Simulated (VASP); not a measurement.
# MgO (Fm-3m) in VASP: single point with LDA

Aim: the single point of MgO with LDA.

Everything below comes from runs of VASP 6.6.1. Logs are shortened: lines on timing, memory, paths and dates and some standing lists are left out, and cuts for length are marked.

### 1 The cell of the first run

It takes space group Fm-3m (No. 225, cubic). The conventional cell has a = 4.217 Å, b = 4.217 Å, c = 4.217 Å, α = 90.00°, β = 90.00°, γ = 90.00°. Within 2.8 Å of Mg (site symmetry m-3m) lie 6 O at 2.11 Å. Within 2.8 Å of O (site symmetry m-3m) lie 6 Mg at 2.11 Å.

### 2 Single point, LDA

File INCAR:

```
SYSTEM = MgO
ALGO     = Normal         ! electronic algorithm
EDIFF    = 1E-6           ! SCF threshold, eV
ENCUT    = 840            ! plane-wave cutoff, eV
GGA      = CA             ! functional
GGA_COMPAT= .FALSE.      
ISIF     = 2              ! what is computed and relaxed
ISMEAR   = 0              ! smearing method
LASPH    = .TRUE.         ! aspherical terms in the spheres
LCHARG   = .FALSE.        ! write CHGCAR
LREAL    = .FALSE.        ! projectors in reciprocal space
LWAVE    = .FALSE.        ! write WAVECAR
NBANDS   = 15             ! bands
NELM     = 120            ! most SCF steps
PREC     = Accurate       ! precision mode
SIGMA    = 0.01           ! smearing width, eV
```

File KPOINTS:

```
k-points
0
G
  9 9 9
  0 0 0
```

File POSCAR:

```
MgO
1.0
    0.0000000000      2.1085000000      2.1085000000
    2.1085000000      0.0000000000      2.1085000000
    2.1085000000      2.1085000000      0.0000000000
Mg O
1 1
Direct
    0.0000000000      0.0000000000      0.0000000000
    0.5000000000      0.5000000000      0.5000000000
```

Potentials or basis: VASP PAW LDA potentials, release 64 (Mg_sv, O).

Launch:

```sh
$ cat potpaw_LDA.64/Mg_sv/POTCAR potpaw_LDA.64/O/POTCAR > POTCAR
$ mpirun -np 1 vasp_std > vasp.out
```

OUTCAR:

```text
SYSTEM = MgO
   EDIFF = 1E-6
   ENCUT = 840
   GGA = CA
   ISIF = 2
   ISMEAR = 0
   LASPH = .TRUE.
   LREAL = .FALSE.
   NELM = 120
   PREC = Accurate

 ion  position               nearest neighbor table
   1  0.000  0.000  0.000-   2 2.11   2 2.11   2 2.11   2 2.11   2 2.11   2 2.11
   2  0.500  0.500  0.500-   1 2.11   1 2.11   1 2.11   1 2.11   1 2.11   1 2.11

  LATTYP: Found a face centered cubic cell.
 ALAT       =     4.2170000000

  Lattice vectors:

 A1 = (   0.0000000000,   2.1085000000,   2.1085000000)
 A2 = (   2.1085000000,   0.0000000000,   2.1085000000)
 A3 = (   2.1085000000,   2.1085000000,   0.0000000000)

Analysis of symmetry for initial positions (statically):
=====================================================================
 Subroutine PRICEL returns:
 Original cell was already a primitive cell.

 Routine SETGRP: Setting up the symmetry group for a
 face centered cubic supercell.

 Subroutine GETGRP returns: Found 48 space group operations
 (whereof 48 operations were pure point group operations)
 out of a pool of 48 trial point group operations.

The static configuration has the point symmetry O_h .

Analysis of symmetry for dynamics (positions and initial velocities):
=====================================================================
 Subroutine PRICEL returns:
 Original cell was already a primitive cell.

 Routine SETGRP: Setting up the symmetry group for a
 face centered cubic supercell.

 Subroutine GETGRP returns: Found 48 space group operations
 (whereof 48 operations were pure point group operations)
 out of a pool of 48 trial point group operations.

The dynamic configuration has the point symmetry O_h .

 Subroutine INISYM returns: Found 48 space group operations
 (whereof 48 operations are pure point group operations),
 and found     1 'primitive' translations

----------------------------------------------------------------------------------------

                                     Primitive cell

  volume of cell :      18.7478

  direct lattice vectors                    reciprocal lattice vectors
     0.000000000  2.108500000  2.108500000    -0.237135404  0.237135404  0.237135404
     2.108500000  0.000000000  2.108500000     0.237135404 -0.237135404  0.237135404
     2.108500000  2.108500000  0.000000000     0.237135404  0.237135404 -0.237135404

  length of vectors
     2.981869296  2.981869296  2.981869296     0.410730569  0.410730569  0.410730569

  position of ions in fractional coordinates (direct lattice)
     0.000000000  0.000000000  0.000000000
     0.500000000  0.500000000  0.500000000

  ion indices of the primitive-cell ions
   primitive index   ion index
                 1           1
                 2           2

----------------------------------------------------------------------------------------

 KPOINTS: k-points

Automatic generation of k-mesh.
 Grid dimensions read from file:
 generate k-points for:    9    9    9

 Generating k-lattice:

  Cartesian coordinates                     Fractional coordinates (reciprocal lattice)
    -0.026348378  0.026348378  0.026348378     0.111111111  0.000000000  0.000000000
     0.026348378 -0.026348378  0.026348378     0.000000000  0.111111111  0.000000000
     0.026348378  0.026348378 -0.026348378     0.000000000  0.000000000  0.111111111

  Length of vectors
     0.045636730  0.045636730  0.045636730

  Shift w.r.t. Gamma in fractional coordinates (k-lattice)
     0.000000000  0.000000000  0.000000000

 Subroutine IBZKPT returns following result:
 ===========================================

 Found     35 irreducible k-points:

 Following reciprocal coordinates:
            Coordinates               Weight
  0.000000  0.000000  0.000000      1.000000
  0.111111  0.000000  0.000000      8.000000
  0.222222  0.000000  0.000000      8.000000
  0.333333  0.000000  0.000000      8.000000
  0.444444  0.000000  0.000000      8.000000
  0.111111  0.111111  0.000000      6.000000
[... 16 lines left out ...]
 -0.333333  0.333333  0.000000     12.000000
  0.444444  0.444444  0.000000      6.000000
 [... further k-points ...]
   k-points           NKPTS =     35   k-points in BZ     NKDIM =     35   number of bands    NBANDS=     15
   number of dos      NEDOS =    301   number of ions     NIONS =      2
   total plane-waves  NPLWV =  21952
   dimension x,y,z NGX =    28 NGY =   28 NGZ =   28
   dimension x,y,z NGXF=    56 NGYF=   56 NGZF=   56
   ions per type =               1   1
   NGX,Y,Z   is equivalent  to a cutoff of  15.61, 15.61, 15.61 a.u.
   NGXF,Y,Z  is equivalent  to a cutoff of  31.22, 31.22, 31.22 a.u.
 SYSTEM =  MgO
   PREC   = accura    normal or accurate (medium, high low for compatibility)
   ISTART =      0    job   : 0-new  1-cont  2-samecut
   ICHARG =      2    charge: 1-file 2-atom 10-const
   ISPIN  =      1    spin polarized calculation?
   LNONCOLLINEAR =      F non collinear calculations
   LSORBIT =      F    spin-orbit coupling
   LASPH  =      T    aspherical Exc in radial PAW
   ENCUT  =  840.0 eV  61.74 Ry    7.86 a.u.   7.05  7.05  7.05*2*pi/ulx,y,z
   NELM   =    120;   NELMIN=  2; NELMDL= -5     # of ELM steps
   EDIFF  = 0.1E-05   stopping-criterion for ELM
   LREAL  =      F    real-space projection
   EDIFFG = 0.1E-04   stopping-criterion for IOM
   NSW    =      0    number of steps for IOM
   IBRION =     -1    ionic relax: 0-MD 1-quasi-New 2-CG
   NFREE  =      0    steps in history (QN), initial steepest desc. (CG)
   ISIF   =      2    stress and relaxation
   ISYM   =      2    0-nonsym 1-usesym 2-fastsym
   POTIM  = 0.5000    time-step for ionic-motion
   TEBEG  =    0.0;   TEEND  =   0.0 temperature during run
   PSTRESS=    0.0 pullay stress
   NELECT =      16.0000    total number of electrons
   NUPDOWN=      -1.0000    fix difference up-down
   EMIN   =  10.00;   EMAX   =-10.00  energy-range for DOS
   EFERMI =   0.00;   METHOD = LEGACY
   ISMEAR =     0;   SIGMA  =   0.01  broadening in eV -4-tet -1-fermi 0-gaus
   EFERMI_NEDOS =   21; number of points for ismear=-14 and -15
   IALGO  =     38    algorithm
   IMIX   =      4    mixing-type and parameters
     AMIX     =   0.40;   BMIX     =  1.00
     AMIX_MAG =   1.60;   BMIX_MAG =  1.00
  volume/ion in A,a.u.               =       9.37        63.26
  Fermi-wavevector in a.u.,A,eV,Ry     =   1.552856  2.934473 32.808574  2.411362
  Thomas-Fermi vector in A             =   2.657171
   LORBIT       =      0    0 simple, 1 ext, 2 COOP (PROOUT), +10 PAW based schemes
   GGA     = CA    functional components
   LHFCALC =     F    Hartree Fock is set to
   AEXX    =    0.0000 exact exchange contribution
   IVDW    =     0    specifies the selected vdW correction
   LEPSILON=     F    determine dielectric tensor
   LRPA    =     F    only Hartree local field effects (RPA)
 non-spin polarized calculation
 Gauss-broadening in eV      SIGMA  =   0.01
  energy-cutoff  :      840.00
  volume of cell :       18.75
 maximum number of plane-waves:      1049
   NGX = 15   NGY = 15   NGZ = 15

 number of electron      15.9999995 magnetization

 Free energy of the ion-electron system (eV)
  ---------------------------------------------------
  ext. energy  EPLUGINS =         0.00000000
  ---------------------------------------------------
  free energy    TOTEN  =       -13.22249499 eV

  energy without entropy =      -13.22249499  energy(sigma->0) =      -13.22249499

 E-fermi :   2.7212     XC(G=0): -11.9150

 val. band max:        2.5548860571   @ k =   0.0000   0.0000   0.0000
 cond. band min:       7.1891693334   @ k =   0.0000   0.0000   0.0000
 fundamental gap:      4.6342832763
 Fermi energy:         2.7212491769

 k-point     1 :       0.0000    0.0000    0.0000
  band No.  band energies     occupation
      1     -68.7936      2.00000
      2     -36.2550      2.00000
      3     -36.2550      2.00000
      4     -36.2550      2.00000
      5     -14.4116      2.00000
      6       2.5549      2.00000
      7       2.5549      2.00000
      8       2.5549      2.00000
      9       7.1892      0.00000
     10      18.0657      0.00000
     11      18.0657      0.00000
     12      18.0657      0.00000
     13      22.0833      0.00000
     14      23.7147      0.00000
     15      23.7147      0.00000

 k-point     2 :       0.1111    0.0000    0.0000
  band No.  band energies     occupation
      1     -68.7922      2.00000
      2     -36.2655      2.00000
      3     -36.2560      2.00000
      4     -36.2560      2.00000
      5     -14.2734      2.00000
      6       1.7657      2.00000
      7       2.4709      2.00000
      8       2.4709      2.00000
      9       7.9354      0.00000
     10      16.6516      0.00000
     11      18.3542      0.00000
     12      18.3542      0.00000
     13      22.8538      0.00000
     14      22.8538      0.00000
     15      23.9264      0.00000

 k-point     3 :       0.2222    0.0000    0.0000
  band No.  band energies     occupation
      1     -68.7896      2.00000
      2     -36.2923      2.00000
      3     -36.2588      2.00000
      4     -36.2588      2.00000
      5     -13.9021      2.00000
      6       0.2530      2.00000
      7       2.2663      2.00000
      8       2.2663      2.00000
      9       9.2350      0.00000
     10      15.1166      0.00000
     11      18.8490      0.00000
     12      18.8490      0.00000
     13      22.2543      0.00000
     14      22.2543      0.00000
     15      24.3651      0.00000
[... 343 lines left out ...]
 k-point    23 :      -0.3333    0.3333    0.0000
  band No.  band energies     occupation
      1     -68.7818      2.00000
      2     -36.3134      2.00000
      3     -36.3090      2.00000
      4     -36.2732      2.00000
      5     -12.8226      2.00000
      6      -0.7096      2.00000
      7      -0.5347      2.00000
      8       1.5437      2.00000
      9      12.6479      0.00000
     10      14.5392      0.00000
     11      14.7743      0.00000
     12      19.9576      0.00000
     13      21.0822      0.00000
     14      25.4331      0.00000
     15      29.6389      0.00000

 k-point    24 :       0.4444    0.4444    0.0000
  band No.  band energies     occupation
      1     -68.7814      2.00000
      2     -36.3292      2.00000
      3     -36.2841      2.00000
      4     -36.2841      2.00000
      5     -12.8619      2.00000
      6      -1.4808      2.00000
      7       1.2300      2.00000
      8       1.2300      2.00000
      9      11.5497      0.00000
     10      12.2393      0.00000
     11      15.4182      0.00000
     12      21.0614      0.00000
     13      21.0614      0.00000
     14      27.8036      0.00000
     15      28.6780      0.00000

 [... further k-points ...]

------------------------ aborting loop because EDIFF is reached ----------------------------------------

  FORCE on cell =-STRESS in cart. coord.  units (eV):
  Direction    XX          YY          ZZ          XY          YZ          ZX
  --------------------------------------------------------------------------------------
  -------------------------------------------------------------------------------------
  Total       -0.7097143     -0.7097143     -0.7097143      0.0000000     -0.0000000      0.0000000
  in kB      -60.6517502    -60.6517502    -60.6517502      0.0000000     -0.0000000      0.0000000
  external PRESSURE =     -60.6517502 kB  Pullay stress =       0.0000000 kB

 VOLUME and BASIS-vectors are now :
 -----------------------------------------------------------------------------
  energy-cutoff  :      840.00
  volume of cell :       18.75
      direct lattice vectors                 reciprocal lattice vectors
     0.000000000  2.108500000  2.108500000    -0.237135404  0.237135404  0.237135404
     2.108500000  0.000000000  2.108500000     0.237135404 -0.237135404  0.237135404
     2.108500000  2.108500000  0.000000000     0.237135404  0.237135404 -0.237135404

 POSITION                                       TOTAL-FORCE (eV/Angst)
 -----------------------------------------------------------------------------------
      0.00000      0.00000      0.00000        -0.000000      0.000000     -0.000000
      2.10850      2.10850      2.10850         0.000000     -0.000000      0.000000
 -----------------------------------------------------------------------------------
    total drift:                                0.000000      0.000000      0.000000

  FREE ENERGIE OF THE ION-ELECTRON SYSTEM (eV)
  ---------------------------------------------------
  free  energy   TOTEN  =       -13.2224949941 eV

  energy  without entropy=      -13.2224949941  energy(sigma->0) =      -13.22249499
```

It took 12 s on 1 thread of Intel Xeon Platinum 8488C (Sapphire Rapids), shared host; peak memory 0.14 GiB.

Results:

| Property | Result |
| --- | --- |
| Free energy | -13.2225 eV |
| Pressure | -6.1 GPa |
| Band gap on the k mesh | 4.63 eV |

Levels at points of the mesh, in eV from the valence-band top:
| k point | band 4 | band 5 | band 6 | band 7 | band 8 | band 9 | band 10 | band 11 | band 12 | band 13 |
| --- | --- | --- | --- | --- | --- | --- | --- | --- | --- | --- |
| (0.00, 0.00, 0.00) | -38.81 | -16.97 | 0.00 | 0.00 | 0.00 | 4.63 | 15.51 | 15.51 | 15.51 | 19.53 |

Caveat: the cell stands under tension.
